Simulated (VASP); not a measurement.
Set up this calculation in VASP 6.6.1, as the native input.

```yaml
Task: single point
Functional: r2SCAN
Potentials_or_basis: VASP PAW PBE potentials, release 64 (B, N)
Cutoff: 520 eV
k_mesh: 1 × 1 × 1
Occupations: fermi-dirac, width 0.05 eV
Spin: no spin polarisation
Dipole_correction: no
Further_INCAR_settings: LREAL = Auto; ALGO = Normal; EDIFF = 1e-06; NBANDS = 246
```

The system is BN.

```
B N
1.0
     7.57565    0.00000    0.00000
     0.00000    8.83180    0.00000
     0.00000    0.00000    8.41208
B N
48 48
Direct
  0.00000 0.16679 0.00065
  0.00000 0.16679 0.50065
  0.33333 0.16679 0.00065
  0.33333 0.16679 0.50065
  0.16667 0.41679 0.00065
  0.16667 0.41679 0.50065
  0.00000 0.66679 0.00065
  0.00000 0.66679 0.50065
  0.66667 0.16679 0.00065
  0.66667 0.16679 0.50065
  0.50000 0.41679 0.00065
  0.50000 0.41679 0.50065
  0.33333 0.66679 0.00065
  0.33333 0.66679 0.50065
  0.16667 0.91679 0.00065
  0.16667 0.91679 0.50065
  0.83333 0.41679 0.00065
  0.83333 0.41679 0.50065
  0.66667 0.66679 0.00065
  0.66667 0.66679 0.50065
  0.50000 0.91679 0.00065
  0.50000 0.91679 0.50065
  0.83333 0.91679 0.00065
  0.83333 0.91679 0.50065
  0.16667 0.08321 0.25066
  0.16667 0.08321 0.75065
  0.00000 0.33321 0.25066
  0.00000 0.33321 0.75065
  0.50000 0.08321 0.25066
  0.50000 0.08321 0.75065
  0.33333 0.33321 0.25066
  0.33333 0.33321 0.75065
  0.16667 0.58321 0.25066
  0.16667 0.58321 0.75065
  0.00000 0.83321 0.25066
  0.00000 0.83321 0.75065
  0.83333 0.08321 0.25066
  0.83333 0.08321 0.75065
  0.66667 0.33321 0.25066
  0.66667 0.33321 0.75065
  0.50000 0.58321 0.25066
  0.50000 0.58321 0.75065
  0.33333 0.83321 0.25066
  0.33333 0.83321 0.75065
  0.83333 0.58321 0.25066
  0.83333 0.58321 0.75065
  0.66667 0.83321 0.25066
  0.66667 0.83321 0.75065
  0.00000 0.16712 0.18735
  0.00000 0.16712 0.68734
  0.33333 0.16712 0.18735
  0.33333 0.16712 0.68734
  0.16667 0.41712 0.18735
  0.16667 0.41712 0.68734
  0.00000 0.66712 0.18735
  0.00000 0.66712 0.68734
  0.66667 0.16712 0.18735
  0.66667 0.16712 0.68734
  0.50000 0.41712 0.18735
  0.50000 0.41712 0.68734
  0.33333 0.66712 0.18735
  0.33333 0.66712 0.68734
  0.16667 0.91712 0.18735
  0.16667 0.91712 0.68734
  0.83333 0.41712 0.18735
  0.83333 0.41712 0.68734
  0.66667 0.66712 0.18735
  0.66667 0.66712 0.68734
  0.50000 0.91712 0.18735
  0.50000 0.91712 0.68734
  0.83333 0.91712 0.18735
  0.83333 0.91712 0.68734
  0.16667 0.08288 0.43734
  0.16667 0.08288 0.93734
  0.00000 0.33288 0.43734
  0.00000 0.33288 0.93734
  0.50000 0.08288 0.43734
  0.50000 0.08288 0.93734
  0.33333 0.33288 0.43734
  0.33333 0.33288 0.93734
  0.16667 0.58288 0.43734
  0.16667 0.58288 0.93734
  0.00000 0.83288 0.43734
  0.00000 0.83288 0.93734
  0.83333 0.08288 0.43734
  0.83333 0.08288 0.93734
  0.66667 0.33288 0.43734
  0.66667 0.33288 0.93734
  0.50000 0.58288 0.43734
  0.50000 0.58288 0.93734
  0.33333 0.83288 0.43734
  0.33333 0.83288 0.93734
  0.83333 0.58288 0.43734
  0.83333 0.58288 0.93734
  0.66667 0.83288 0.43734
  0.66667 0.83288 0.93734
```

One way to write it, as run:

POSCAR

```
BN
1.0
    7.5756530000      0.0000000000      0.0000000000
    0.0000000000      8.8317980000      0.0000000000
    0.0000000000      0.0000000000      8.4120830000
B N
48 48
Direct
    0.0000000000      0.1667920000      0.0006550000
    0.0000000000      0.1667920000      0.5006550000
    0.3333330000      0.1667920000      0.0006550000
    0.3333330000      0.1667920000      0.5006550000
    0.1666670000      0.4167920000      0.0006550000
    0.1666670000      0.4167920000      0.5006550000
    0.0000000000      0.6667920000      0.0006550000
    0.0000000000      0.6667920000      0.5006550000
    0.6666670000      0.1667920000      0.0006550000
    0.6666670000      0.1667920000      0.5006550000
    0.5000000000      0.4167920000      0.0006550000
    0.5000000000      0.4167920000      0.5006550000
    0.3333330000      0.6667920000      0.0006550000
    0.3333330000      0.6667920000      0.5006550000
    0.1666670000      0.9167920000      0.0006550000
    0.1666670000      0.9167920000      0.5006550000
    0.8333330000      0.4167920000      0.0006550000
    0.8333330000      0.4167920000      0.5006550000
    0.6666670000      0.6667920000      0.0006550000
    0.6666670000      0.6667920000      0.5006550000
    0.5000000000      0.9167920000      0.0006550000
    0.5000000000      0.9167920000      0.5006550000
    0.8333330000      0.9167920000      0.0006550000
    0.8333330000      0.9167920000      0.5006550000
    0.1666670000      0.0832080000      0.2506550000
    0.1666670000      0.0832080000      0.7506550000
    0.0000000000      0.3332080000      0.2506550000
    0.0000000000      0.3332080000      0.7506550000
    0.5000000000      0.0832080000      0.2506550000
    0.5000000000      0.0832080000      0.7506550000
    0.3333330000      0.3332080000      0.2506550000
    0.3333330000      0.3332080000      0.7506550000
    0.1666670000      0.5832080000      0.2506550000
    0.1666670000      0.5832080000      0.7506550000
    0.0000000000      0.8332080000      0.2506550000
    0.0000000000      0.8332080000      0.7506550000
    0.8333330000      0.0832080000      0.2506550000
    0.8333330000      0.0832080000      0.7506550000
    0.6666670000      0.3332080000      0.2506550000
    0.6666670000      0.3332080000      0.7506550000
    0.5000000000      0.5832080000      0.2506550000
    0.5000000000      0.5832080000      0.7506550000
    0.3333330000      0.8332080000      0.2506550000
    0.3333330000      0.8332080000      0.7506550000
    0.8333330000      0.5832080000      0.2506550000
    0.8333330000      0.5832080000      0.7506550000
    0.6666670000      0.8332080000      0.2506550000
    0.6666670000      0.8332080000      0.7506550000
    0.0000000000      0.1671210000      0.1873450000
    0.0000000000      0.1671210000      0.6873450000
    0.3333330000      0.1671210000      0.1873450000
    0.3333330000      0.1671210000      0.6873450000
    0.1666670000      0.4171210000      0.1873450000
    0.1666670000      0.4171210000      0.6873450000
    0.0000000000      0.6671210000      0.1873450000
    0.0000000000      0.6671210000      0.6873450000
    0.6666670000      0.1671210000      0.1873450000
    0.6666670000      0.1671210000      0.6873450000
    0.5000000000      0.4171210000      0.1873450000
    0.5000000000      0.4171210000      0.6873450000
    0.3333330000      0.6671210000      0.1873450000
    0.3333330000      0.6671210000      0.6873450000
    0.1666670000      0.9171210000      0.1873450000
    0.1666670000      0.9171210000      0.6873450000
    0.8333330000      0.4171210000      0.1873450000
    0.8333330000      0.4171210000      0.6873450000
    0.6666670000      0.6671210000      0.1873450000
    0.6666670000      0.6671210000      0.6873450000
    0.5000000000      0.9171210000      0.1873450000
    0.5000000000      0.9171210000      0.6873450000
    0.8333330000      0.9171210000      0.1873450000
    0.8333330000      0.9171210000      0.6873450000
    0.1666670000      0.0828790000      0.4373450000
    0.1666670000      0.0828790000      0.9373450000
    0.0000000000      0.3328790000      0.4373450000
    0.0000000000      0.3328790000      0.9373450000
    0.5000000000      0.0828790000      0.4373450000
    0.5000000000      0.0828790000      0.9373450000
    0.3333330000      0.3328790000      0.4373450000
    0.3333330000      0.3328790000      0.9373450000
    0.1666670000      0.5828790000      0.4373450000
    0.1666670000      0.5828790000      0.9373450000
    0.0000000000      0.8328790000      0.4373450000
    0.0000000000      0.8328790000      0.9373450000
    0.8333330000      0.0828790000      0.4373450000
    0.8333330000      0.0828790000      0.9373450000
    0.6666670000      0.3328790000      0.4373450000
    0.6666670000      0.3328790000      0.9373450000
    0.5000000000      0.5828790000      0.4373450000
    0.5000000000      0.5828790000      0.9373450000
    0.3333330000      0.8328790000      0.4373450000
    0.3333330000      0.8328790000      0.9373450000
    0.8333330000      0.5828790000      0.4373450000
    0.8333330000      0.5828790000      0.9373450000
    0.6666670000      0.8328790000      0.4373450000
    0.6666670000      0.8328790000      0.9373450000
```

INCAR.step1

```
SYSTEM = BN
ALGO = Normal ; EDIFF = 1E-4
ENCUT = 520 ; GGA = PE
ISMEAR = -1 ; LASPH = .TRUE.
LCHARG = .FALSE. ; LREAL = Auto
LWAVE = .TRUE. ; NBANDS = 246
NELM = 60 ; PREC = Accurate
SIGMA = 0.05
```

INCAR.step2

```
SYSTEM = BN
ALGO = Normal ; EDIFF = 1E-6
ENCUT = 520 ; ISIF = 2
ISMEAR = -1 ; ISTART = 1
LASPH = .TRUE. ; LCHARG = .TRUE.
LELF = .TRUE. ; LMIXTAU = .TRUE.
LREAL = Auto ; LVHAR = .TRUE.
LWAVE = .FALSE. ; METAGGA = R2SCAN
NBANDS = 246 ; NELM = 60
PREC = Accurate ; SIGMA = 0.05
```

KPOINTS

```
k-points
0
G
  1 1 1
  0 0 0
```

Potentials or basis: VASP PAW PBE potentials, release 64 (B, N).

Launch:

```console
$ cat potpaw_PBE.64/B/POTCAR potpaw_PBE.64/N/POTCAR > POTCAR
$ cp INCAR.step1 INCAR
$ mpirun -np 1 vasp_gam > vasp.out
$ cp INCAR.step2 INCAR
$ mpirun -np 1 vasp_gam > vasp.out
```

It gave:

```yaml
Pressure: 4.0 GPa
Largest_force: 0.274 eV/Å
Band_gap_on_the_k_mesh: 5.55 eV
```

Caveat: the k points lie up to 0.83 Å⁻¹ apart; the PAW data sets were made with another functional, which shifts forces and pressure a little.

Run time: 9.2 min on 1 thread of Intel(R) Xeon(R) Platinum 8488C (Sapphire Rapids), with other jobs on the host, peak memory 0.62 GiB.
